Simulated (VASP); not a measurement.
**K8Ag7Se8 (a cell with a defect): single point with PBE**

K8Ag7Se8 (a cell with a defect):

```
K Ag Se
1.0
     9.21356    0.00000    0.00000
     0.00000    9.21356    0.00000
     0.00000    0.00000    7.85218
K Ag Se
8 7 8
Direct
  0.97860 0.31397 0.37303
  0.22316 0.95379 0.69022
  0.92451 0.87173 0.29100
  0.30838 0.51698 0.60796
  0.43569 0.23800 0.40464
  0.72057 0.98724 0.73167
  0.54066 0.84238 0.22589
  0.70754 0.47299 0.63868
  0.03157 0.09335 0.01048
  0.31349 0.22797 0.01915
  0.02920 0.42511 0.98384
  0.20382 0.74269 0.98613
  0.74483 0.27530 0.03288
  0.50717 0.48115 0.02222
  0.85713 0.65157 0.97036
  0.20718 0.00778 0.22489
  0.95249 0.25100 0.76129
  0.22307 0.51408 0.20775
  0.00697 0.69391 0.69126
  0.70826 0.09037 0.27380
  0.48645 0.23832 0.76440
  0.73449 0.53719 0.22507
  0.50503 0.71028 0.83558
```

```yaml
Program: VASP 6.6.1
Task: single point
Functional: PBE
Potentials_or_basis: VASP PAW PBE potentials, release 64 (K_sv, Ag, Se)
Cutoff: 400 eV
k_mesh: 1 × 1 × 1
Occupations: fermi-dirac, width 0.05 eV
Spin: no spin polarisation
```

* Largest force: 1.481 eV/Å

Forces in eV/Å, atoms in the order of the input:
```
K   -0.001 -0.067 -0.044
K    0.360  0.391 -0.268
K    0.230 -1.335  0.598
K   -0.400  0.241  0.352
K   -0.148  0.020 -1.003
K   -0.024 -0.271  0.002
K   -0.965 -1.014 -0.432
K    0.161  0.293 -0.054
Ag  -0.213  0.551 -0.408
Ag  -0.144  0.099 -0.089
Ag   1.111 -0.095  0.288
Ag   0.030 -0.445  0.106
Ag  -0.025 -0.009 -0.178
Ag  -0.275 -0.367  0.127
Ag  -0.219  0.621 -0.479
Se   0.735  0.142  0.071
Se  -0.102 -0.820 -0.090
Se   0.244 -0.465 -0.125
Se  -0.290  0.203  0.424
Se   0.377  1.147  0.511
Se  -0.153  0.057  0.864
Se   0.080  0.211  0.209
Se  -0.368  0.913 -0.384
```

Levels at points of the mesh, in eV from the Fermi level:
| k point | band 95 | band 96 | band 97 | band 98 | band 99 | band 100 | band 101 | band 102 | band 103 | band 104 |
| --- | --- | --- | --- | --- | --- | --- | --- | --- | --- | --- |
| (0.00, 0.00, 0.00) | -0.87 | -0.82 | -0.69 | -0.64 | -0.49 | 0.49 | 1.79 | 1.95 | 2.14 | 2.30 |

Run time: 110 s on 1 thread of Intel(R) Xeon(R) Processor (Emerald Rapids) (shared host), peak memory 0.44 GiB.

Caveat: the k points lie up to 0.80 Å⁻¹ apart, too coarse for converged energies, forces and pressures; the cell carries a net charge on a neutralising background, which shifts energy and pressure; the cell is charged against a uniform background, so pressure and absolute levels hang on convention; the atoms stand as in a frame of molecular dynamics.
